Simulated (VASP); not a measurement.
# Ge (Imma) in VASP: single point with PBE

Aim: the single point of Ge with PBE.

Everything below comes from runs of VASP 6.6.1. Logs are shortened: lines on timing, memory, paths and dates and some standing lists are left out, and cuts for length are marked.

### 1 The cell of the first run

The structure is orthorhombic, space group Imma (No. 74). The conventional cell has a = 3.911 Å, b = 4.237 Å, c = 5.761 Å, α = 90.00°, β = 90.00°, γ = 90.00°. Within 3.2 Å of Ge (site symmetry mm2) lie 4 Ge at 2.43 to 2.56 Å.

### 2 Single point, PBE (engineering shear strain xy -0.0800, normal strain along z +0.0000)

Contents of INCAR:

```
SYSTEM = Ge
PREC = Accurate
ENCUT = 520
EDIFF = 1E-6
ISMEAR = 0
SIGMA = 0.15
LREAL = .FALSE.
LASPH = .TRUE.
NELM = 100
ALGO = Normal
ISIF = 2
LWAVE = .FALSE.
LCHARG = .FALSE.
GGA = PE
NBANDS = 21
```

Contents of KPOINTS:

```
regular mesh
0
G
  14 14 14
  0 0 0
```

Contents of POSCAR:

```
Ge
1.0
   -0.1152213909      2.8805347716      2.8805347716
    2.8805347716     -0.1152213909      2.8805347716
    2.7653133807      2.7653133807      0.0000000000
Ge
2
Direct
    0.5000000000      0.5000000000      0.5000000000
    0.7500000000      0.7500000000      0.7500000000
```

Potentials or basis: VASP PAW PBE potentials, release 64 (Ge_d).

Launch:

```
$ cat potpaw_PBE.64/Ge_d/POTCAR > POTCAR
$ mpirun -np 1 vasp_std > vasp.out
```

OUTCAR:

```text
SYSTEM = Ge
   PREC = Accurate
   ENCUT = 520
   EDIFF = 1E-6
   ISMEAR = 0
   LREAL = .FALSE.
   LASPH = .TRUE.
   NELM = 100
   ISIF = 2
   GGA = PE

 ion  position               nearest neighbor table
   1  0.500  0.500  0.500-   2 2.43   2 2.43   2 2.56   2 2.56
   2  0.750  0.750  0.750-   1 2.43   1 2.43   1 2.56   1 2.56

  LATTYP: Found a body centered orthorhombic cell.
 ALAT       =     3.9107436872
 B/A-ratio  =     1.0833333334
 C/A-ratio  =     1.4731391275

  Lattice vectors:

 A1 = (   0.1152213909,  -2.8805347716,  -2.8805347716)
 A2 = (  -0.1152213909,   2.8805347716,  -2.8805347716)
 A3 = (   2.8805347716,  -0.1152213909,   2.8805347716)

Analysis of symmetry for initial positions (statically):
=====================================================================
 Subroutine PRICEL returns:
 Original cell was already a primitive cell.

 Routine SETGRP: Setting up the symmetry group for a
 body centered orthorhombic supercell.

 Subroutine GETGRP returns: Found  8 space group operations
 (whereof  4 operations were pure point group operations)
 out of a pool of  8 trial point group operations.

The static configuration has the point symmetry C_2v.
 The point group associated with its full space group is D_2h.

Analysis of symmetry for dynamics (positions and initial velocities):
=====================================================================
 Subroutine PRICEL returns:
 Original cell was already a primitive cell.

 Routine SETGRP: Setting up the symmetry group for a
 body centered orthorhombic supercell.

 Subroutine GETGRP returns: Found  8 space group operations
 (whereof  4 operations were pure point group operations)
 out of a pool of  8 trial point group operations.

The dynamic configuration has the point symmetry C_2v.
 The point group associated with its full space group is D_2h.

 Subroutine INISYM returns: Found  8 space group operations
 (whereof  4 operations are pure point group operations),
 and found     1 'primitive' translations

----------------------------------------------------------------------------------------

                                     Primitive cell

  volume of cell :      47.7259

  direct lattice vectors                    reciprocal lattice vectors
    -0.115221391  2.880534772  2.880534772    -0.166902769  0.166902769  0.173578880
     2.880534772 -0.115221391  2.880534772     0.166902769 -0.166902769  0.173578880
     2.765313381  2.765313381  0.000000000     0.180811334  0.180811334 -0.173578880

  length of vectors
     4.075320492  4.075320492  3.910743687     0.292989243  0.292989243  0.309055180

  position of ions in fractional coordinates (direct lattice)
     0.500000000  0.500000000  0.500000000
     0.750000000  0.750000000  0.750000000

  ion indices of the primitive-cell ions
   primitive index   ion index
                 1           1
                 2           2

----------------------------------------------------------------------------------------

 KPOINTS: regular mesh

Automatic generation of k-mesh.
 Grid dimensions read from file:
 generate k-points for:   14   14   14

 Generating k-lattice:

  Cartesian coordinates                     Fractional coordinates (reciprocal lattice)
    -0.011921626  0.011921626  0.012398491     0.071428571  0.000000000  0.000000000
     0.011921626 -0.011921626  0.012398491     0.000000000  0.071428571  0.000000000
     0.012915095  0.012915095 -0.012398491     0.000000000  0.000000000  0.071428571

  Length of vectors
     0.020927803  0.020927803  0.022075370

  Shift w.r.t. Gamma in fractional coordinates (k-lattice)
     0.000000000  0.000000000  0.000000000

 Subroutine IBZKPT returns following result:
 ===========================================

 Found    428 irreducible k-points:

 Following reciprocal coordinates:
            Coordinates               Weight
  0.000000  0.000000  0.000000      1.000000
  0.071429  0.000000  0.000000      4.000000
  0.142857  0.000000  0.000000      4.000000
  0.214286  0.000000  0.000000      4.000000
  0.285714  0.000000  0.000000      4.000000
  0.357143  0.000000  0.000000      4.000000
[... 16 lines left out ...]
  0.214286  0.142857  0.000000      4.000000
  0.285714  0.142857  0.000000      4.000000
 [... further k-points ...]
   k-points           NKPTS =    428   k-points in BZ     NKDIM =    428   number of bands    NBANDS=     21
   number of dos      NEDOS =    301   number of ions     NIONS =      2
   total plane-waves  NPLWV =  27000
   dimension x,y,z NGX =    30 NGY =   30 NGZ =   30
   dimension x,y,z NGXF=    60 NGYF=   60 NGZF=   60
   ions per type =               2
   NGX,Y,Z   is equivalent  to a cutoff of  12.24, 12.24, 12.75 a.u.
   NGXF,Y,Z  is equivalent  to a cutoff of  24.48, 24.48, 25.51 a.u.
 SYSTEM =  Ge
   PREC   = accura    normal or accurate (medium, high low for compatibility)
   ISTART =      0    job   : 0-new  1-cont  2-samecut
   ICHARG =      2    charge: 1-file 2-atom 10-const
   ISPIN  =      1    spin polarized calculation?
   LNONCOLLINEAR =      F non collinear calculations
   LSORBIT =      F    spin-orbit coupling
   LASPH  =      T    aspherical Exc in radial PAW
   ENCUT  =  520.0 eV  38.22 Ry    6.18 a.u.   7.58  7.58  7.27*2*pi/ulx,y,z
   NELM   =    100;   NELMIN=  2; NELMDL= -5     # of ELM steps
   EDIFF  = 0.1E-05   stopping-criterion for ELM
   LREAL  =      F    real-space projection
   EDIFFG = 0.1E-04   stopping-criterion for IOM
   NSW    =      0    number of steps for IOM
   IBRION =     -1    ionic relax: 0-MD 1-quasi-New 2-CG
   NFREE  =      0    steps in history (QN), initial steepest desc. (CG)
   ISIF   =      2    stress and relaxation
   ISYM   =      2    0-nonsym 1-usesym 2-fastsym
   POTIM  = 0.5000    time-step for ionic-motion
   TEBEG  =    0.0;   TEEND  =   0.0 temperature during run
   PSTRESS=    0.0 pullay stress
   NELECT =      28.0000    total number of electrons
   NUPDOWN=      -1.0000    fix difference up-down
   EMIN   =  10.00;   EMAX   =-10.00  energy-range for DOS
   EFERMI =   0.00;   METHOD = LEGACY
   ISMEAR =     0;   SIGMA  =   0.15  broadening in eV -4-tet -1-fermi 0-gaus
   EFERMI_NEDOS =   21; number of points for ismear=-14 and -15
   IALGO  =     38    algorithm
   IMIX   =      4    mixing-type and parameters
     AMIX     =   0.40;   BMIX     =  1.00
     AMIX_MAG =   1.60;   BMIX_MAG =  1.00
  volume/ion in A,a.u.               =      23.86       161.04
  Fermi-wavevector in a.u.,A,eV,Ry     =   1.370491  2.589853 25.555084  1.878246
  Thomas-Fermi vector in A             =   2.496273
   LORBIT       =      0    0 simple, 1 ext, 2 COOP (PROOUT), +10 PAW based schemes
   GGA     = PE    functional components
   LHFCALC =     F    Hartree Fock is set to
   AEXX    =    0.0000 exact exchange contribution
   IVDW    =     0    specifies the selected vdW correction
   LEPSILON=     F    determine dielectric tensor
   LRPA    =     F    only Hartree local field effects (RPA)
 non-spin polarized calculation
 Gauss-broadening in eV      SIGMA  =   0.15
  energy-cutoff  :      520.00
  volume of cell :       47.73
 maximum number of plane-waves:      1301
   NGX = 15   NGY = 15   NGZ = 15

 number of electron      28.0000011 magnetization

 Free energy of the ion-electron system (eV)
  ---------------------------------------------------
  ext. energy  EPLUGINS =         0.00000000
  ---------------------------------------------------
  free energy    TOTEN  =        -8.96811568 eV

  energy without entropy =       -8.96715715  energy(sigma->0) =       -8.96763641

 E-fermi :   4.4461     XC(G=0):  -9.6786

 val. band max:        4.4423107114   @ k =  -0.0714   0.0714   0.0000
 cond. band min:       4.4622280244   @ k =   0.0714   0.0000   0.0000
 fundamental gap:      0.0199173130
 Fermi energy:         4.4461072618

 k-point     1 :       0.0000    0.0000    0.0000
  band No.  band energies     occupation
      1     -20.3015      2.00000
      2     -20.2661      2.00000
      3     -20.2340      2.00000
      4     -20.2304      2.00000
      5     -20.2279      2.00000
      6     -20.0830      2.00000
[... 13 lines left out ...]
     20      13.8431      0.00000
     21      13.9066      0.00000

 k-point     2 :       0.0714    0.0000    0.0000
  band No.  band energies     occupation
      1     -20.3026      2.00000
      2     -20.2677      2.00000
      3     -20.2333      2.00000
      4     -20.2283      2.00000
      5     -20.2264      2.00000
      6     -20.0827      2.00000
[... 13 lines left out ...]
     20      13.4203      0.00000
     21      13.6160      0.00000

 k-point     3 :       0.1429    0.0000    0.0000
  band No.  band energies     occupation
      1     -20.3053      2.00000
      2     -20.2713      2.00000
      3     -20.2324      2.00000
      4     -20.2226      2.00000
      5     -20.2223      2.00000
      6     -20.0816      2.00000
[... 13 lines left out ...]
     20      12.9254      0.00000
     21      13.2355      0.00000

 k-point     4 :       0.2143    0.0000    0.0000
  band No.  band energies     occupation
      1     -20.3085      2.00000
      2     -20.2748      2.00000
      3     -20.2318      2.00000
      4     -20.2177      2.00000
      5     -20.2152      2.00000
      6     -20.0802      2.00000
[... 13 lines left out ...]
     20      12.7751      0.00000
     21      13.1283      0.00000

 k-point     5 :       0.2857    0.0000    0.0000
  band No.  band energies     occupation
      1     -20.3113      2.00000
      2     -20.2772      2.00000
      3     -20.2316      2.00000
      4     -20.2140      2.00000
      5     -20.2079      2.00000
      6     -20.0792      2.00000
[... 13 lines left out ...]
     20      12.8824      0.00000
     21      13.4180      0.00000
[... 382 lines left out ...]
     20      13.0724      0.00000
     21      13.2957      0.00000

 k-point    22 :       0.1429    0.1429    0.0000
  band No.  band energies     occupation
      1     -20.3056      2.00000
      2     -20.2722      2.00000
      3     -20.2382      2.00000
      4     -20.2207      2.00000
      5     -20.2114      2.00000
      6     -20.0769      2.00000
[... 13 lines left out ...]
     20      12.4825      0.00000
     21      14.2431      0.00000

 k-point    23 :       0.2143    0.1429    0.0000
  band No.  band energies     occupation
      1     -20.3080      2.00000
      2     -20.2732      2.00000
      3     -20.2417      2.00000
      4     -20.2147      2.00000
      5     -20.2030      2.00000
      6     -20.0868      2.00000
[... 13 lines left out ...]
     20      13.0750      0.00000
     21      14.2918      0.00000

 k-point    24 :       0.2857    0.1429    0.0000
  band No.  band energies     occupation
      1     -20.3107      2.00000
      2     -20.2752      2.00000
      3     -20.2424      2.00000
      4     -20.2073      2.00000
      5     -20.1969      2.00000
      6     -20.0940      2.00000
[... 13 lines left out ...]
     20      13.5233      0.00000
     21      14.4611      0.00000

 [... further k-points ...]

------------------------ aborting loop because EDIFF is reached ----------------------------------------

  FORCE on cell =-STRESS in cart. coord.  units (eV):
  Direction    XX          YY          ZZ          XY          YZ          ZX
  --------------------------------------------------------------------------------------
  -------------------------------------------------------------------------------------
  Total        0.1976289      0.1976289      0.1318072      1.7323260      0.0000000      0.0000000
  in kB        6.6344820      6.6344820      4.4248211     58.1548933      0.0000000      0.0000000
  external PRESSURE =       5.8979284 kB  Pullay stress =       0.0000000 kB

 VOLUME and BASIS-vectors are now :
 -----------------------------------------------------------------------------
  energy-cutoff  :      520.00
  volume of cell :       47.73
      direct lattice vectors                 reciprocal lattice vectors
    -0.115221391  2.880534772  2.880534772    -0.166902769  0.166902769  0.173578880
     2.880534772 -0.115221391  2.880534772     0.166902769 -0.166902769  0.173578880
     2.765313381  2.765313381  0.000000000     0.180811334  0.180811334 -0.173578880

 POSITION                                       TOTAL-FORCE (eV/Angst)
 -----------------------------------------------------------------------------------
      2.76531      2.76531      2.88053         0.000000      0.000000     -0.602874
      4.14797      4.14797      4.32080        -0.000000     -0.000000      0.602874
 -----------------------------------------------------------------------------------
    total drift:                                0.000000     -0.000000      0.000000

  FREE ENERGIE OF THE ION-ELECTRON SYSTEM (eV)
  ---------------------------------------------------
  free  energy   TOTEN  =        -8.9681156818 eV

  energy  without entropy=       -8.9671571466  energy(sigma->0) =       -8.96763641
```

It took 2.2 min on 1 thread of Intel Xeon 6975P-C (Granite Rapids), shared host; peak memory 0.42 GiB.

What came out:

- Free energy: -8.9681 eV
- Pressure: 0.6 GPa
- Largest force: 0.603 eV/Å
- Band gap on the k mesh: zero (bands 14 and 15 overlap by 0.24 eV)

Forces on the atoms (eV/Å):
```
Ge   0.000  0.000 -0.603
Ge   0.000  0.000  0.603
```

Stress tensor (GPa, compression positive):
```
0.66 5.82 0.00
5.82 0.66 0.00
0.00 0.00 0.44
```

Levels at points of the mesh, in eV from the Fermi level:
| k point | band 12 | band 13 | band 14 | band 15 | band 16 | band 17 |
| --- | --- | --- | --- | --- | --- | --- |
| (0.00, 0.00, 0.00) | -0.54 | -0.01 | 0.02 | 0.11 | 2.01 | 2.76 |
| (0.50, 0.00, 0.00) | -7.19 | -1.10 | -1.08 | 0.35 | 3.59 | 4.23 |
| (0.50, 0.50, 0.00) | -8.27 | -3.19 | -2.46 | 0.46 | 1.33 | 9.06 |
| (0.00, 0.00, 0.50) | -7.47 | -1.50 | -1.39 | -0.23 | 3.36 | 3.97 |
| (0.50, 0.00, 0.50) | -8.65 | -2.84 | -2.84 | 0.86 | 0.86 | 8.79 |

Caveat: the cell differs from its parent crystal (engineering shear strain xy -0.0800, normal strain along z +0.0000); semilocal functionals underestimate gaps, and a narrow one can read as zero.
